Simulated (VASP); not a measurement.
Input of a VASP 6.6.1 run:

INCAR

```
SYSTEM = PbF2
PREC = Accurate
ENCUT = 600
EDIFF = 1E-7
ISMEAR = 0
SIGMA = 0.02
LREAL = .False.
LASPH = .True.
NELM = 120
ALGO = Normal
ISIF = 3
LWAVE = .False.
LCHARG = .False.
GGA = CA
IBRION = 2
NSW = 100
EDIFFG = -0.002
GGA_COMPAT = .False.
NELMIN = 4
```

Contents of KPOINTS:

```
Automatic mesh
0
Gamma
  6 6 6
  0 0 0
```

POSCAR

```
PbF2
1.0
    0.0000000000      2.9579484300      2.9579484300
    2.9579484300      0.0000000000      2.9579484300
    2.9579484300      2.9579484300      0.0000000000
Pb F
1 2
Direct
    0.0000000000      0.0000000000      0.0000000000
    0.7500000000      0.7500000000      0.7500000000
    0.2500000000      0.2500000000      0.2500000000
```

Potentials or basis: VASP PAW LDA potentials, release 64 (Pb_d, F).

The run is started by

```bash
$ cat potpaw_LDA.64/Pb_d/POTCAR potpaw_LDA.64/F/POTCAR > POTCAR
$ mpirun -np 1 vasp_std > vasp.out
```

(1) What does it give for the relaxed volume?

(2) Estimate the band gap on the k mesh.

(3) Predict the space group after relaxing (to 0.1 Å).

Answers

(1) 16.34 Å³/atom.

(2) 4.24 eV (least direct gap 4.37 eV).

(3) Fm-3m (No. 225).

Caveat: spin-orbit coupling is left out, which moves the levels of the heavy elements.

Timing: the LDA cell relaxation behind this (3 atoms in its input) took 56 s of wall time on one MPI rank of Intel Xeon 8481C. The host was shared, so the time is rough.
